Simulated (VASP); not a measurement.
Input of a VASP 6.6.1 run:

The input INCAR:

```
SYSTEM = SiSeS
ALGO = Normal
DIPOL = 0.5 0.5 0.304
EDIFF = 1E-6
ENCUT = 520
GGA = PE
IDIPOL = 3
ISIF = 2
ISMEAR = -1
LASPH = .TRUE.
LCHARG = .FALSE.
LDIPOL = .TRUE.
LREAL = .FALSE.
LWAVE = .FALSE.
NBANDS = 15
NELM = 60
PREC = Accurate
SIGMA = 0.02
```

The input KPOINTS:

```
k-points
0
G
  12 12 1
  0 0 0
```

File POSCAR:

```
SiSeS
1.0
    3.3346699388      0.0000000000      0.0000000000
   -1.6673349694      2.8879088803      0.0000000000
    0.0000000000      0.0000000000     29.5719780424
Si S Se
1 1 1
Direct
    0.3333333333      0.6666666667      0.3061146321
    0.6666666667      0.3333333333      0.3544136472
    0.6666666667      0.3333333333      0.2524982338
```

Potentials or basis: VASP PAW PBE potentials, release 64 (Si, S, Se).

Run with:

```console
$ cat potpaw_PBE.64/Si/POTCAR potpaw_PBE.64/S/POTCAR potpaw_PBE.64/Se/POTCAR > POTCAR
$ mpirun -np 1 vasp_std > vasp.out
```

**Question.** Predict the largest force.

**Answer.** 0.527 eV/Å.

**Question.** Estimate the band gap on the k mesh.

**Answer.** Zero (bands 8 and 9 overlap by 0.49 eV).

Forces on the atoms (eV/Å):
```
Si   0.000  0.000  0.339
S    0.000  0.000  0.188
Se   0.000  0.000 -0.527
```

Run time: the PBE single point behind this (3 atoms in its input) took 2.2 min on one MPI rank of Intel Xeon Platinum 8259CL (Skylake/Cascade Lake). The host was shared with other jobs.
